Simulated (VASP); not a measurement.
# O2CH2 in VASP: further runs

Aim: see how the results for O2CH2 move with the level of theory and the settings. Levels: PBE+D3(BJ), PBE, RPBE, LDA. Tasks: single point.

Program: VASP 6.6.1. These are calculated values, not measurements. Logs are shortened: lines on timing, memory, paths and dates and some standing lists are left out, and cuts for length are marked.

## (1) The cell of the first run

The cell holds a molecule in a box, 5 atoms: a = 12.690 Å, b = 13.190 Å, c = 13.690 Å, α = 90.00°, β = 90.00°, γ = 90.00°.

## (2) Single point, PBE+D3(BJ)

The input, INCAR:

```
PREC     = Accurate       # precision mode
ENCUT    = 520            # plane-wave cutoff, eV
EDIFF    = 1E-6           # SCF threshold, eV
ISMEAR   = 0              # smearing method
SIGMA    = 0.005          # smearing width, eV
LREAL    = False          # projectors in reciprocal space
LASPH    = True           # aspherical terms in the spheres
NELM     = 120            # most SCF steps
ALGO     = Normal         # electronic algorithm
ISIF     = 2              # what is computed and relaxed
LWAVE    = False          # write WAVECAR
LCHARG   = True           # write CHGCAR
GGA      = PE             # functional
IVDW     = 12             # dispersion correction
LELF     = True           # ELF
LVHAR    = True         
NBANDS   = 17             # bands
GGA_COMPAT= False        
NELMDL   = -8
```

The input, KPOINTS:

```
Automatic mesh
0
Gamma
  1 1 1
```

The input, POSCAR:

```
H2CO2
1.0
   12.6897444414      0.0000000000      0.0000000000
    0.0000000000     13.1897444414      0.0000000000
    0.0000000000      0.0000000000     13.6897444414
O C H
2 1 2
Direct
    0.5355372566      0.4988879027      0.4356316472
    0.4986835987      0.4094148151      0.5707088155
    0.4954191876      0.4883150542      0.5271778232
    0.5247817696      0.5684804425      0.4138650323
    0.4600623276      0.5592739255      0.5565533019
```

Potentials or basis: VASP PAW PBE potentials, release 64 (O, C, H).

Started as:

```console
$ cat potpaw_PBE.64/O/POTCAR potpaw_PBE.64/C/POTCAR potpaw_PBE.64/H/POTCAR > POTCAR
$ mpirun -np 1 vasp_gam > vasp.out
```

OUTCAR:

```text
PREC = Accurate
   ENCUT = 520
   EDIFF = 1E-6
   ISMEAR = 0
   LREAL = False
   LASPH = True
   NELM = 120
   ISIF = 2
   GGA = PE
   IVDW = 12
   NELMDL = -8
 IVDW          = 12

 ion  position               nearest neighbor table
   1  0.536  0.499  0.436-   4 0.97   3 1.36
   2  0.499  0.409  0.571-   3 1.20
   3  0.495  0.488  0.527-   5 1.11   2 1.20   1 1.36
   4  0.525  0.568  0.414-   1 0.97
   5  0.460  0.559  0.557-   3 1.11

  LATTYP: Found a simple orthorhombic cell.
 ALAT       =    12.6897444414
 B/A-ratio  =     1.0394018967
 C/A-ratio  =     1.0788037935

  Lattice vectors:

 A1 = (  12.6897444414,   0.0000000000,   0.0000000000)
 A2 = (   0.0000000000,  13.1897444414,   0.0000000000)
 A3 = (   0.0000000000,   0.0000000000,  13.6897444414)

Analysis of symmetry for initial positions (statically):
=====================================================================
 Subroutine PRICEL returns:
 Original cell was already a primitive cell.

 Routine SETGRP: Setting up the symmetry group for a
 simple orthorhombic supercell.

 Subroutine GETGRP returns: Found  1 space group operations
 (whereof  1 operations were pure point group operations)
 out of a pool of  8 trial point group operations.

The static configuration has the point symmetry C_1 .

Analysis of symmetry for dynamics (positions and initial velocities):
=====================================================================
 Subroutine PRICEL returns:
 Original cell was already a primitive cell.

 Routine SETGRP: Setting up the symmetry group for a
 simple orthorhombic supercell.

 Subroutine GETGRP returns: Found  1 space group operations
 (whereof  1 operations were pure point group operations)
 out of a pool of  8 trial point group operations.

The dynamic configuration has the point symmetry C_1 .

 Subroutine INISYM returns: Found  1 space group operations
 (whereof  1 operations are pure point group operations),
 and found     1 'primitive' translations

----------------------------------------------------------------------------------------

                                     Primitive cell

  volume of cell :    2291.3139

  direct lattice vectors                    reciprocal lattice vectors
    12.689744441  0.000000000  0.000000000     0.078803793  0.000000000  0.000000000
     0.000000000 13.189744441  0.000000000     0.000000000  0.075816480  0.000000000
     0.000000000  0.000000000 13.689744441     0.000000000  0.000000000  0.073047383

  length of vectors
    12.689744441 13.189744441 13.689744441     0.078803793  0.075816480  0.073047383

  position of ions in fractional coordinates (direct lattice)
     0.535537257  0.498887903  0.435631647
     0.498683599  0.409414815  0.570708815
     0.495419188  0.488315054  0.527177823
     0.524781770  0.568480442  0.413865032
     0.460062328  0.559273926  0.556553302

  ion indices of the primitive-cell ions
   primitive index   ion index
                 1           1
                 2           2
                 3           3
                 4           4
                 5           5

----------------------------------------------------------------------------------------

 KPOINTS: Automatic mesh

Automatic generation of k-mesh.
 Grid dimensions read from file:
 generate k-points for:    1    1    1

 Generating k-lattice:

  Cartesian coordinates                     Fractional coordinates (reciprocal lattice)
     0.078803793  0.000000000  0.000000000     1.000000000  0.000000000  0.000000000
     0.000000000  0.075816480  0.000000000     0.000000000  1.000000000  0.000000000
     0.000000000  0.000000000  0.073047383     0.000000000  0.000000000  1.000000000

  Length of vectors
     0.078803793  0.075816480  0.073047383

  Shift w.r.t. Gamma in fractional coordinates (k-lattice)
     0.000000000  0.000000000  0.000000000

 Subroutine IBZKPT returns following result:
 ===========================================

 Found      1 irreducible k-points:

 Following reciprocal coordinates:
            Coordinates               Weight
  0.000000  0.000000  0.000000      1.000000
   k-points           NKPTS =      1   k-points in BZ     NKDIM =      1   number of bands    NBANDS=     17
   number of dos      NEDOS =    301   number of ions     NIONS =      5
   total plane-waves  NPLWV = ******
   dimension x,y,z NGX =    96 NGY =   98 NGZ =  108
   dimension x,y,z NGXF=   192 NGYF=  196 NGZF=  216
   ions per type =               2   1   2
   NGX,Y,Z   is equivalent  to a cutoff of  12.58, 12.35, 13.12 a.u.
   NGXF,Y,Z  is equivalent  to a cutoff of  25.15, 24.70, 26.23 a.u.
 SYSTEM =  unknown system
   PREC   = accura    normal or accurate (medium, high low for compatibility)
   ISTART =      0    job   : 0-new  1-cont  2-samecut
   ICHARG =      2    charge: 1-file 2-atom 10-const
   ISPIN  =      1    spin polarized calculation?
   LNONCOLLINEAR =      F non collinear calculations
   LSORBIT =      F    spin-orbit coupling
   LASPH  =      T    aspherical Exc in radial PAW
   ENCUT  =  520.0 eV  38.22 Ry    6.18 a.u.  23.59 24.52 25.45*2*pi/ulx,y,z
   NELM   =    120;   NELMIN=  2; NELMDL= -8     # of ELM steps
   EDIFF  = 0.1E-05   stopping-criterion for ELM
   LREAL  =      F    real-space projection
   EDIFFG = 0.1E-04   stopping-criterion for IOM
   NSW    =      0    number of steps for IOM
   IBRION =     -1    ionic relax: 0-MD 1-quasi-New 2-CG
   NFREE  =      0    steps in history (QN), initial steepest desc. (CG)
   ISIF   =      2    stress and relaxation
   ISYM   =      2    0-nonsym 1-usesym 2-fastsym
   POTIM  = 0.5000    time-step for ionic-motion
   TEBEG  =    0.0;   TEEND  =   0.0 temperature during run
   PSTRESS=    0.0 pullay stress
   NELECT =      18.0000    total number of electrons
   NUPDOWN=      -1.0000    fix difference up-down
   EMIN   =  10.00;   EMAX   =-10.00  energy-range for DOS
   EFERMI =   0.00;   METHOD = LEGACY
   ISMEAR =     0;   SIGMA  =   0.01  broadening in eV -4-tet -1-fermi 0-gaus
   EFERMI_NEDOS =   21; number of points for ismear=-14 and -15
   IALGO  =     38    algorithm
   IMIX   =      4    mixing-type and parameters
     AMIX     =   0.40;   BMIX     =  1.00
     AMIX_MAG =   1.60;   BMIX_MAG =  1.00
  volume/ion in A,a.u.               =     458.26      3092.51
  Fermi-wavevector in a.u.,A,eV,Ry     =   0.325440  0.614992  1.441008  0.105911
  Thomas-Fermi vector in A             =   1.216436
   LORBIT       =      0    0 simple, 1 ext, 2 COOP (PROOUT), +10 PAW based schemes
   GGA     = PE    functional components
   LHFCALC =     F    Hartree Fock is set to
   AEXX    =    0.0000 exact exchange contribution
   IVDW    =    12    specifies the selected vdW correction
   LEPSILON=     F    determine dielectric tensor
   LRPA    =     F    only Hartree local field effects (RPA)
 non-spin polarized calculation
 Gauss-broadening in eV      SIGMA  =   0.01
  energy-cutoff  :      520.00
  volume of cell :     2291.31
 maximum number of plane-waves:     30865
 NGX is ok and might be reduce to    96

 number of electron      18.0000000 magnetization

 Free energy of the ion-electron system (eV)
  ---------------------------------------------------
  ext. energy  EPLUGINS =         0.00000000
  ---------------------------------------------------
  free energy    TOTEN  =       -29.73292940 eV

  energy without entropy =      -29.73292940  energy(sigma->0) =      -29.73292940

 E-fermi :  -6.7412     XC(G=0):  -0.4106

 val. band max:       -6.8061589717   @ k =   0.0000   0.0000   0.0000
 cond. band min:      -1.5306576840   @ k =   0.0000   0.0000   0.0000
 fundamental gap:      5.2755012877
 Fermi energy:        -6.7411503029

 k-point     1 :       0.0000    0.0000    0.0000
  band No.  band energies     occupation
      1     -27.9552      2.00000
      2     -25.9849      2.00000
      3     -15.8856      2.00000
      4     -14.3624      2.00000
      5     -11.0499      2.00000
      6     -11.0497      2.00000
      7      -9.7369      2.00000
      8      -8.1005      2.00000
      9      -6.8062      2.00000
     10      -1.5307      0.00000
     11      -1.0288      0.00000
     12       0.1145      0.00000
     13       0.1894      0.00000
     14       0.5864      0.00000
     15       0.6494      0.00000
     16       0.7937      0.00000
     17       0.8846      0.00000

------------------------ aborting loop because EDIFF is reached ----------------------------------------

 Edisp (eV)   -0.04927

 E8    (eV) :    -0.0137

  FORCE on cell =-STRESS in cart. coord.  units (eV):
  Direction    XX          YY          ZZ          XY          YZ          ZX
  --------------------------------------------------------------------------------------
  -------------------------------------------------------------------------------------
  Total      -0.05975     0.45444     0.30006    -0.00363    -0.37768    -0.06178
  in kB      -0.04178     0.31776     0.20982    -0.00254    -0.26409    -0.04320
  external pressure =        0.16 kB  Pullay stress =        0.00 kB

 VOLUME and BASIS-vectors are now :
 -----------------------------------------------------------------------------
  energy-cutoff  :      520.00
  volume of cell :     2291.31
      direct lattice vectors                 reciprocal lattice vectors
    12.689744441  0.000000000  0.000000000     0.078803793  0.000000000  0.000000000
     0.000000000 13.189744441  0.000000000     0.000000000  0.075816480  0.000000000
     0.000000000  0.000000000 13.689744441     0.000000000  0.000000000  0.073047383

 POSITION                                       TOTAL-FORCE (eV/Angst)
 -----------------------------------------------------------------------------------
      6.79583      6.58020      5.96369         0.053028     -0.031994     -0.101152
      6.32817      5.40008      7.81286         0.012332     -0.464478      0.279488
      6.28674      6.44075      7.21693        -0.066433      0.400920     -0.113743
      6.65935      7.49811      5.66571         0.002465      0.089986     -0.064803
      5.83807      7.37668      7.61907        -0.001392      0.005566      0.000209
 -----------------------------------------------------------------------------------
    total drift:                               -0.001032      0.000305     -0.000725

  FREE ENERGIE OF THE ION-ELECTRON SYSTEM (eV)
  ---------------------------------------------------
  free  energy   TOTEN  =       -29.7822020117 eV

  energy  without entropy=      -29.7822020117  energy(sigma->0) =      -29.78220201
```

It took 3.1 min on 1 thread of Intel Xeon Platinum 8375C at 2.90GHz (Ice Lake), shared host; peak memory 1.6 GiB.

What came out:

```
Free energy                     : -29.7822 eV
Largest force                   : 0.542 eV/Å
Gap between the frontier levels : 5.28 eV
Dispersion energy per atom      : -0.010 eV
```

Forces on the atoms (eV/Å):
```
O    0.053 -0.032 -0.101
O    0.012 -0.464  0.279
C   -0.066  0.401 -0.114
H    0.002  0.090 -0.065
H   -0.001  0.006  0.000
```

Levels at points of the mesh, in eV from the valence-band top:
```
           k point  band 7  band 8  band 9  band 10  band 11  band 12
(0.00, 0.00, 0.00)   -2.93   -1.29    0.00     5.28     5.78     6.92
```

## (3) Single point, PBE

Changes to INCAR since step 2:

```diff
@@ -11,7 +11,4 @@
 LWAVE    = False          # write WAVECAR
-LCHARG   = True           # write CHGCAR
+LCHARG   = False          # write CHGCAR
 GGA      = PE             # functional
-IVDW     = 12             # dispersion correction
-LELF     = True           # ELF
-LVHAR    = True         
 NBANDS   = 17             # bands
```

The input, KPOINTS:

```
regular mesh
0
Gamma
  1 1 1
```

The input, POSCAR:

```
H2CO2
1.0
   12.6897444414      0.0000000000      0.0000000000
    0.0000000000     13.1897444414      0.0000000000
    0.0000000000      0.0000000000     13.6897444414
O C H
2 1 2
Direct
    0.5355372600      0.4988879000      0.4356316500
    0.4986836000      0.4094148200      0.5707088200
    0.4954191900      0.4883150500      0.5271778200
    0.5247817700      0.5684804400      0.4138650300
    0.4600623300      0.5592739300      0.5565533000
```

Potentials or basis: VASP PAW PBE potentials, release 64 (O, C, H).

Started as:

```console
$ cat potpaw_PBE.64/O/POTCAR potpaw_PBE.64/C/POTCAR potpaw_PBE.64/H/POTCAR > POTCAR
$ mpirun -np 1 vasp_gam > vasp.out
```

Run time: 2.8 min. Hardware: 1 thread of Intel Xeon Platinum 8375C at 2.90GHz (Ice Lake), shared host; peak memory 1.6 GiB.

The run converged. Its results:

| Property | Result |
| --- | --- |
| Free energy | -29.7329 eV |
| Largest force | 0.546 eV/Å |
| Gap between the frontier levels | 5.28 eV |

Forces in eV/Å, atoms in the order of the input:
```
O    0.053 -0.031 -0.103
O    0.012 -0.467  0.282
C   -0.067  0.401 -0.113
H    0.003  0.091 -0.067
H   -0.002  0.006  0.001
```

Levels at points of the mesh, in eV from the valence-band top:
| k point | band 7 | band 8 | band 9 | band 10 | band 11 | band 12 |
| --- | --- | --- | --- | --- | --- | --- |
| (0.00, 0.00, 0.00) | -2.93 | -1.29 | 0.00 | 5.28 | 5.78 | 6.92 |

## (4) Single point, RPBE

The input, INCAR:

```
  ALGO = Normal
  EDIFF = 1E-6
  ENCUT = 520
  GGA = RP
  GGA_COMPAT = F
  ISIF = 2
  ISMEAR = 0
  LASPH = T
  LCHARG = F
  LREAL = F
  LWAVE = F
  NBANDS = 17
  NELM = 120
  NELMDL = -8
  PREC = Accurate
  SIGMA = 0.005
```

The input, KPOINTS:

```
k-points
0
Gamma
  1 1 1
```

POSCAR is that of step 3.

Started as:

```console
$ cat potpaw_PBE.64/O/POTCAR potpaw_PBE.64/C/POTCAR potpaw_PBE.64/H/POTCAR > POTCAR
$ mpirun -np 1 vasp_gam > vasp.out
```

It took 2.9 min on 1 thread of Intel Xeon Platinum 8375C at 2.90GHz (Ice Lake), shared host; peak memory 1.6 GiB.

It converged, with:

```yaml
Free_energy: -29.0805 eV
Largest_force: 0.963 eV/Å
Gap_between_the_frontier_levels: 5.31 eV
```

Forces on the atoms (eV/Å):
```
O    0.169  0.016 -0.397
O    0.017 -0.820  0.505
C   -0.171  0.675 -0.056
H    0.004  0.093 -0.069
H   -0.018  0.037  0.018
```

Levels at points of the mesh, in eV from the valence-band top:
```
           k point  band 6  band 7  band 8  band 9  band 10  band 11  band 12  band 13
(0.00, 0.00, 0.00)   -4.22   -2.95   -1.28    0.00     5.31     5.65     6.82     6.90
```

Caveat: the PAW data sets were made with another functional, which shifts forces and pressure a little.

## (5) Single point, PBE+D3(BJ)

The input, INCAR:

```
  ALGO = Normal
  EDIFF = 1E-6
  ENCUT = 520
  GGA = PE
  GGA_COMPAT = False
  ISIF = 2
  ISMEAR = 0
  IVDW = 12
  LASPH = True
  LCHARG = True
  LELF = True
  LREAL = False
  LVHAR = True
  LWAVE = False
  NBANDS = 17
  NELM = 120
  NELMDL = -8
  PREC = Accurate
  SIGMA = 0.005
```

KPOINTS is that of step 4.

POSCAR is that of step 4.

Started as:

```console
$ cat potpaw_PBE.64/O/POTCAR potpaw_PBE.64/C/POTCAR potpaw_PBE.64/H/POTCAR > POTCAR
$ mpirun -np 1 vasp_gam > vasp.out
```

It took 3.3 min on 1 thread of Intel Xeon Platinum 8375C at 2.90GHz (Ice Lake), shared host; peak memory 1.6 GiB.

It converged, with:

```
Free energy                     : -29.7822 eV
Largest force                   : 0.542 eV/Å
Gap between the frontier levels : 5.28 eV
Dispersion energy per atom      : -0.010 eV
```

Forces in eV/Å, atoms in the order of the input:
```
O    0.053 -0.032 -0.101
O    0.012 -0.464  0.279
C   -0.066  0.401 -0.114
H    0.002  0.090 -0.065
H   -0.001  0.006  0.000
```

Levels at points of the mesh, in eV from the valence-band top:
| k point | band 7 | band 8 | band 9 | band 10 | band 11 | band 12 |
| --- | --- | --- | --- | --- | --- | --- |
| (0.00, 0.00, 0.00) | -2.93 | -1.29 | 0.00 | 5.28 | 5.78 | 6.92 |

[end of part 1 of 2]
